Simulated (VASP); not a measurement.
Runs of VASP 6.6.1 on MgSe. It takes space group Fm-3m (No. 225, cubic). Conventional cell: a = 5.473 Å, b = 5.473 Å, c = 5.473 Å, α = 90.00°, β = 90.00°, γ = 90.00°. Mg (site symmetry m-3m) has 6 Se at 2.74 Å within 3.6 Å. Within 3.6 Å of Se (site symmetry m-3m) lie 6 Mg at 2.74 Å. 

| task | level | potentials or basis | k mesh | cutoff (eV) | GW scheme | GW iterations | cutoff of the response function | frequency points | empty bands | gap on the mesh (eV) | pressure (GPa) |
| --- | --- | --- | --- | --- | --- | --- | --- | --- | --- | --- | --- |
| single point | r2SCAN | VASP PAW PBE potentials, release 64 (Mg, Se) | 4 × 4 × 4 | 660 | - | - | - | - | - | 2.42 | 0.1 |
| single point | PBE | VASP PAW PBE potentials, release 64 (Mg, Se) | 4 × 4 × 4 | 600 | - | - | - | - | - | (a) | (b) |
| single point | LDA | VASP PAW LDA potentials, release 64 (Mg, Se) | 4 × 4 × 4 | 600 | - | - | - | - | - | 1.59 | -2.7 |
| single point | PBE | VASP PAW PBE potentials, release 64 (Mg, Se) | 8 × 8 × 8 | 600 | - | - | - | - | - | (c) | 1.1 |

Alike in all rows: no spin polarisation; cell a = 3.870 Å, angles 60.0°, 2 atoms; smearing gaussian 0.01 eV.

Question: Fill in the values left out.

Answer: (a) 1.75; (b) 1.5; (c) 1.78.

Caveats: some runs use coarse meshes; the PAW data sets were made with another functional, which shifts forces and pressure a little (some runs).

A k mesh can miss the band edges, and the runs leave out spin-orbit coupling on Se.

Wall times with 2 atoms in the input: LDA single point, 11 s; PBE single point (2 runs), 10 to 28 s each; r2SCAN single point, 57 s. They ran on one MPI rank of AMD EPYC 7R13. Launch command: `mpirun -np 1 vasp_std > vasp.out`. This isn't a like-for-like benchmark. The hosts were shared with other jobs, which can slow a run.
